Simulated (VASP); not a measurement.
# TbO (Cmcm) in VASP: notebook

The runs below take TbO through single point, relaxation of cell and atoms, with PBE.

Everything below comes from runs of VASP 6.6.1. Logs are shortened: lines on timing, memory, paths and dates and some standing lists are left out, and cuts for length are marked.

### 1 The cell of the first run

Symmetry: Cmcm, No. 63, orthorhombic system. Conventional cell: a = 3.269 Å, b = 13.279 Å, c = 3.259 Å, α = 90.00°, β = 90.00°, γ = 90.00°. Tb (site symmetry m2m) has 5 O at 2.35 to 2.37 Å within 3.1 Å. Within 3.1 Å of O (site symmetry m2m) lie 5 Tb at 2.35 to 2.37 Å and 4 O at 2.94 Å.

The cell was generated, and may not be a known phase.

### 2 Single point, PBE

Input file INCAR:

```
PREC     = Accurate       # precision mode
ENCUT    = 600            # plane-wave cutoff, eV
EDIFF    = 1E-6           # SCF threshold, eV
ISMEAR   = 0              # smearing method
SIGMA    = 0.1            # smearing width, eV
LREAL    = False          # projectors in reciprocal space
LASPH    = True           # aspherical terms in the spheres
NELM     = 200            # most SCF steps
ALGO     = Normal         # electronic algorithm
ISIF     = 2              # what is computed and relaxed
LWAVE    = False          # write WAVECAR
LCHARG   = False          # write CHGCAR
GGA      = PE             # functional
NBANDS   = 23             # bands
GGA_COMPAT= False        
LMAXMIX  = 6              # l up to which the mixer works
```

Input file KPOINTS:

```
regular mesh
0
Gamma
  6 6 6
```

Input file POSCAR:

```
TbO
1.0
    1.6345148065     -6.6394948597      0.0000000000
    1.6345148065      6.6394948597      0.0000000000
    0.0000000000      0.0000000000      3.2594064180
Tb O
2 2
Direct
    0.1418161215      0.8581838785      0.2500000000
    0.8581838785      0.1418161215      0.7500000000
    0.3188576284      0.6811423716      0.2500000000
    0.6811423716      0.3188576284      0.7500000000
```

Potentials or basis: VASP PAW PBE potentials, release 64 (Tb_3, O), 4f in core.

The run is started by

```bash
$ cat potpaw_PBE.64/Tb_3/POTCAR potpaw_PBE.64/O/POTCAR > POTCAR
$ mpirun -np 1 vasp_std > vasp.out
```

OUTCAR:

```text
PREC = Accurate
   ENCUT = 600
   EDIFF = 1E-6
   ISMEAR = 0
   LREAL = False
   LASPH = True
   NELM = 200
   ISIF = 2
   GGA = PE

 ion  position               nearest neighbor table
   1  0.142  0.858  0.250-   3 2.35   4 2.37   4 2.37   4 2.37   4 2.37   2 3.69   2 3.69   2 3.69
                             2 3.69
   2  0.858  0.142  0.750-   4 2.35   3 2.37   3 2.37   3 2.37   3 2.37   1 3.69   1 3.69   1 3.69
                             1 3.69
   3  0.319  0.681  0.250-   1 2.35   2 2.37   2 2.37   2 2.37   2 2.37
   4  0.681  0.319  0.750-   2 2.35   1 2.37   1 2.37   1 2.37   1 2.37

  LATTYP: Found a base centered orthorhombic cell.
 ALAT       =     3.2690296130
 B/A-ratio  =     4.0620585591
 C/A-ratio  =     0.9970562533

  Lattice vectors:

 A1 = (   1.6345148065,  -6.6394948597,   0.0000000000)
 A2 = (   1.6345148065,   6.6394948597,   0.0000000000)
 A3 = (   0.0000000000,   0.0000000000,   3.2594064180)

Analysis of symmetry for initial positions (statically):
=====================================================================
 Subroutine PRICEL returns:
 Original cell was already a primitive cell.

 Routine SETGRP: Setting up the symmetry group for a
 base centered orthorhombic supercell.

 Subroutine GETGRP returns: Found  8 space group operations
 (whereof  4 operations were pure point group operations)
 out of a pool of  8 trial point group operations.

The static configuration has the point symmetry C_2h.
 The point group associated with its full space group is D_2h.

Analysis of symmetry for dynamics (positions and initial velocities):
=====================================================================
 Subroutine PRICEL returns:
 Original cell was already a primitive cell.

 Routine SETGRP: Setting up the symmetry group for a
 base centered orthorhombic supercell.

 Subroutine GETGRP returns: Found  8 space group operations
 (whereof  4 operations were pure point group operations)
 out of a pool of  8 trial point group operations.

The dynamic configuration has the point symmetry C_2h.
 The point group associated with its full space group is D_2h.

 Subroutine INISYM returns: Found  8 space group operations
 (whereof  4 operations are pure point group operations),
 and found     1 'primitive' translations

----------------------------------------------------------------------------------------

                                     Primitive cell

  volume of cell :      70.7445

  direct lattice vectors                    reciprocal lattice vectors
[... 93 lines left out ...]
   EDIFFG = 0.1E-04   stopping-criterion for IOM
   NSW    =      0    number of steps for IOM
   IBRION =     -1    ionic relax: 0-MD 1-quasi-New 2-CG
   NFREE  =      0    steps in history (QN), initial steepest desc. (CG)
   ISIF   =      2    stress and relaxation
   ISYM   =      2    0-nonsym 1-usesym 2-fastsym
   POTIM  = 0.5000    time-step for ionic-motion
   TEBEG  =    0.0;   TEEND  =   0.0 temperature during run
   PSTRESS=    0.0 pullay stress
   NELECT =      30.0000    total number of electrons
   NUPDOWN=      -1.0000    fix difference up-down
   EMIN   =  10.00;   EMAX   =-10.00  energy-range for DOS
   EFERMI =   0.00;   METHOD = LEGACY
   ISMEAR =     0;   SIGMA  =   0.10  broadening in eV -4-tet -1-fermi 0-gaus
   EFERMI_NEDOS =   21; number of points for ismear=-14 and -15
   IALGO  =     38    algorithm
   IMIX   =      4    mixing-type and parameters
     AMIX     =   0.40;   BMIX     =  1.00
     AMIX_MAG =   1.60;   BMIX_MAG =  1.00
  volume/ion in A,a.u.               =      17.69       119.35
  Fermi-wavevector in a.u.,A,eV,Ry     =   1.229941  2.324252 20.582295  1.512756
  Thomas-Fermi vector in A             =   2.364809
   LORBIT       =      0    0 simple, 1 ext, 2 COOP (PROOUT), +10 PAW based schemes
   GGA     = PE    functional components
   LHFCALC =     F    Hartree Fock is set to
   AEXX    =    0.0000 exact exchange contribution
   IVDW    =     0    specifies the selected vdW correction
   LEPSILON=     F    determine dielectric tensor
   LRPA    =     F    only Hartree local field effects (RPA)
 non-spin polarized calculation
 Gauss-broadening in eV      SIGMA  =   0.10
  energy-cutoff  :      600.00
  volume of cell :       70.74
 maximum number of plane-waves:      2393
 NGX is ok and might be reduce to    56
   NGX = 27   NGY = 27   NGZ = 13

 number of electron      29.9999999 magnetization

 Free energy of the ion-electron system (eV)
  ---------------------------------------------------
  ext. energy  EPLUGINS =         0.00000000
  ---------------------------------------------------
  free energy    TOTEN  =       -30.09774140 eV

  energy without entropy =      -30.08365354  energy(sigma->0) =      -30.09069747

 E-fermi :   4.7928     XC(G=0): -10.4359

 val. band max:        4.7901043957   @ k =   0.1667   0.0000   0.0000
 cond. band min:       4.8013106911   @ k =   0.5000   0.5000   0.1667
 fundamental gap:      0.0112062954
 Fermi energy:         4.7927990955

 k-point     1 :       0.0000    0.0000    0.0000
  band No.  band energies     occupation
      1     -19.2768      2.00000
      2     -18.4197      2.00000
      3     -18.3223      2.00000
      4     -18.3119      2.00000
      5     -18.2333      2.00000
      6     -18.2107      2.00000
[... 613 lines left out ...]
     22       8.6311      0.00000
     23       8.8175      0.00000

 [... further k-points ...]

------------------------ aborting loop because EDIFF is reached ----------------------------------------

  FORCE on cell =-STRESS in cart. coord.  units (eV):
  Direction    XX          YY          ZZ          XY          YZ          ZX
  --------------------------------------------------------------------------------------
  -------------------------------------------------------------------------------------
  Total        0.2275368      0.0591823      0.2267903      0.0000000      0.0000000      0.0000000
  in kB        5.1531149      1.3403250      5.1362091      0.0000000      0.0000000      0.0000000
  external PRESSURE =       3.8765496 kB  Pullay stress =       0.0000000 kB

 VOLUME and BASIS-vectors are now :
 -----------------------------------------------------------------------------
  energy-cutoff  :      600.00
  volume of cell :       70.74
      direct lattice vectors                 reciprocal lattice vectors
     1.634514806 -6.639494860  0.000000000     0.305901175 -0.075306934  0.000000000
     1.634514806  6.639494860  0.000000000     0.305901175  0.075306934  0.000000000
     0.000000000  0.000000000  3.259406418     0.000000000  0.000000000  0.306804329

 POSITION                                       TOTAL-FORCE (eV/Angst)
 -----------------------------------------------------------------------------------
      1.63451      4.75632      0.81485         0.000000      0.061850      0.000000
      1.63451     -4.75632      2.44455         0.000000     -0.061850      0.000000
      1.63451      2.40539      0.81485         0.000000      0.016576     -0.000000
      1.63451     -2.40539      2.44455         0.000000     -0.016576     -0.000000
 -----------------------------------------------------------------------------------
    total drift:                                0.000000      0.000000     -0.000000

  FREE ENERGIE OF THE ION-ELECTRON SYSTEM (eV)
  ---------------------------------------------------
  free  energy   TOTEN  =       -30.0977414008 eV

  energy  without entropy=      -30.0836535376  energy(sigma->0) =      -30.09069747
```

OSZICAR:

```text
N       E                     dE             d eps       ncg     rms          rms(c)
DAV:   1     0.207728161926E+03    0.20773E+03   -0.15630E+04  2392   0.137E+03
DAV:   2    -0.149868238296E+02   -0.22271E+03   -0.21137E+03  2811   0.373E+02
DAV:   3    -0.337002665742E+02   -0.18713E+02   -0.18170E+02  3107   0.832E+01
DAV:   4    -0.341137617208E+02   -0.41350E+00   -0.40973E+00  2900   0.131E+01
DAV:   5    -0.341220009697E+02   -0.82392E-02   -0.82350E-02  3235   0.168E+00    0.337E+01
DAV:   6    -0.301120553406E+02    0.40099E+01   -0.21332E+01  3121   0.302E+01    0.269E+01
DAV:   7    -0.300996434290E+02    0.12412E-01   -0.18136E+00  2778   0.891E+00    0.167E+01
DAV:   8    -0.301143107888E+02   -0.14667E-01   -0.21506E-01  3009   0.365E+00    0.401E+00
DAV:   9    -0.300982484827E+02    0.16062E-01   -0.94266E-02  2952   0.185E+00    0.915E-01
DAV:  10    -0.300976746618E+02    0.57382E-03   -0.62688E-03  2996   0.618E-01    0.191E-01
DAV:  11    -0.300977341730E+02   -0.59511E-04   -0.36905E-04  2875   0.144E-01    0.588E-02
DAV:  12    -0.300977414390E+02   -0.72660E-05   -0.35321E-05  2974   0.435E-02    0.196E-02
DAV:  13    -0.300977414008E+02    0.38191E-07   -0.90671E-06  2948   0.199E-02
   1 F= -.30097741E+02 E0= -.30090697E+02  d E =-.140879E-01
```

stdout:

```text
POSCAR found type information on POSCAR TbO
 POSCAR found :  2 types and       4 ions
 scaLAPACK will be used
 LDA part: xc-table for (Slater+PW92), standard interpolation
 POSCAR, INCAR and KPOINTS ok, starting setup
 FFT: planning ... GRIDC
 FFT: planning ... GRID_SOFT
 FFT: planning ... GRID
 WAVECAR not read
 entering main loop
```

It took 1.9 min on 1 thread of AMD EPYC 9R45 (Zen 5), shared host; peak memory 0.3 GiB.

What came out:

- Free energy: -30.0977 eV
- Pressure: 0.4 GPa
- Largest force: 0.062 eV/Å
- Band gap on the k mesh: zero (bands 15 and 16 overlap by 2.52 eV)

Forces on the atoms (eV/Å):
```
Tb   0.000  0.062  0.000
Tb   0.000 -0.062  0.000
O    0.000  0.017  0.000
O    0.000 -0.017  0.000
```

Stress tensor (GPa, compression positive):
```
0.52 0.00 0.00
0.00 0.13 0.00
0.00 0.00 0.51
```

Caveat: spin-orbit coupling is left out, which moves the levels of the heavy elements; the 4f electrons are frozen in the core, so they carry no moment and show no levels; the run has no spin polarisation. With open d or f shells a metallic result of PBE can be an artefact of self-interaction; +U or a hybrid may open a gap.

(Part 1 of 2 ends here.)

The gap in the log of VASP goes by the Fermi energy; the results here count the filled bands.